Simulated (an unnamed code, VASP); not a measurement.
Ti3Al: VASP beside the unnamed code

```xyz
8
Lattice="5.7680 0.0000 0.0000 -2.8840 4.9953 0.0000 0.0000 0.0000 4.6424" Properties=species:S:1:pos:R:3 pbc="T T T"
Ti    2.8840    3.3268    1.1606
Ti   -1.4391    4.1611    3.4818
Ti    1.4449    0.8342    1.1606
Ti    0.0000    1.6684    3.4818
Ti    4.3231    0.8342    1.1606
Ti    1.4391    4.1611    3.4818
Al    0.0000    3.3302    1.1606
Al    2.8840    1.6651    3.4818
```

Alike in both runs: task single point; functional LDA; k mesh 6 × 6 × 4; occupations gaussian, width 0.1 eV; no spin polarisation.

```csv
,VASP,unnamed code
version,VASP 6.6.1,unnamed code
potentials or method,"VASP PAW LDA potentials, release 64 (Ti_sv, Al), cutoff 520 eV","scalar-relativistic, plane waves, PAW"
valence electrons in the cell,78,78
```

```tsv
	VASP	unnamed code	unnamed code less VASP
gap on the k mesh at the Fermi level (eV)	none	none	-
pressure (GPa)	-7.7	-7.8	-0.06
traceless stress, the component that is largest in VASP (GPa)	0.48	0.44	-0.034
rms of the force components (eV/Å)	0.111	0.113	+0.0022
```

LDA's correlation is that of Perdew and Zunger in VASP and of Perdew and Wang (1992) in the unnamed code. Atom by atom the forces differ by 0.002 eV/Å (rms over components). A gap of «none» marks a metal or a gap that the smearing closes.

Run times:

|  | VASP | unnamed code |
| --- | --- | --- |
| wall time | not given | 1.4 s |
| run on | 1 core | 4 threads |
| processor | AMD EPYC 7R13 (Zen 3) | Intel Xeon 6975P-C (Granite Rapids) |
| launch command | `mpirun -np 1 vasp_std > vasp.out` | `dft run input.yaml --threads 4 --pin off --max-ram 10240MiB --backend cpu --events-out ev --progress --plain --runs-dir out` |

Each run was timed once on a host shared with other jobs, which can slow it. A run may also have computed things that aren't shown. The unnamed code was a development build. These times show the scale of the cost.
